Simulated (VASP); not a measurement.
A run of VASP 6.6.1:

The input INCAR:

```
PREC = Accurate
ENCUT = 500
EDIFF = 1E-6
ISMEAR = 0
SIGMA = 0.1
LREAL = False
LASPH = True
NELM = 120
ALGO = Normal
ISIF = 2
LWAVE = False
LCHARG = False
GGA = PS
NBANDS = 10
GGA_COMPAT = False
```

The input KPOINTS:

```
Automatic mesh
0
Gamma
  22 22 22
```

POSCAR

```
Na
1.0
   -1.3552192683      1.3552192683      1.3552192683
    1.3552192683     -1.3552192683      1.3552192683
    1.3552192683      1.3552192683     -1.3552192683
Na
1
Direct
    0.0000000000      0.0000000000      0.0000000000
```

Potentials or basis: VASP PAW PBE potentials, release 64 (Na_pv).

Launch:

```console
$ cat potpaw_PBE.64/Na_pv/POTCAR > POTCAR
$ mpirun -np 1 vasp_std > vasp.out
```

Hardware: 1 thread of Intel(R) Xeon(R) Processor (Emerald Rapids) (shared host).

Estimate the wall time of this run.

It took 15 s on 1 thread of Intel(R) Xeon(R) Processor (Emerald Rapids), on a shared host, peak memory 0.13 GiB. Counts: scf iterations 11, k points 328.
